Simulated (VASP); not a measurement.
A run of VASP 6.6.1:

The input INCAR:

```
ALGO = Normal
DIPOL = 0.5 0.5 0.382
EDIFF = 1E-6
ENCUT = 400
GGA = PE
GGA_COMPAT = False
IDIPOL = 3
ISIF = 2
ISMEAR = 0
IVDW = 12
LASPH = True
LCHARG = False
LDIPOL = True
LREAL = False
LWAVE = False
NBANDS = 26
NELM = 120
NELMDL = -8
PREC = Accurate
SIGMA = 0.05
```

Contents of KPOINTS:

```
k-points
0
Gamma
  6 6 1
```

File POSCAR:

```
InSb
1.0
    4.6453219063      0.0000000000      0.0000000000
   -2.3226609532      4.0229667796      0.0000000000
    0.0000000000      0.0000000000     19.0491162848
In Sb
2 2
Direct
    0.3333333333      0.6666666667      0.2768925374
    0.6666666667      0.3333333333      0.5275371379
    0.6666666667      0.3333333333      0.2362314310
    0.3333333333      0.6666666667      0.4868760316
```

Potentials or basis: VASP PAW PBE potentials, release 64 (In_d, Sb).

Launch:

```bash
$ cat potpaw_PBE.64/In_d/POTCAR potpaw_PBE.64/Sb/POTCAR > POTCAR
$ mpirun -np 1 vasp_std > vasp.out
```

Hardware: 1 thread of Intel Xeon 8481C, with other jobs on the host.

Problem. How long does it take, and how much memory?

Solution. It took 2 min on 1 thread of Intel Xeon 8481C (shared host), peak memory 0.34 GiB. Counts: scf iterations 26, k points 7.
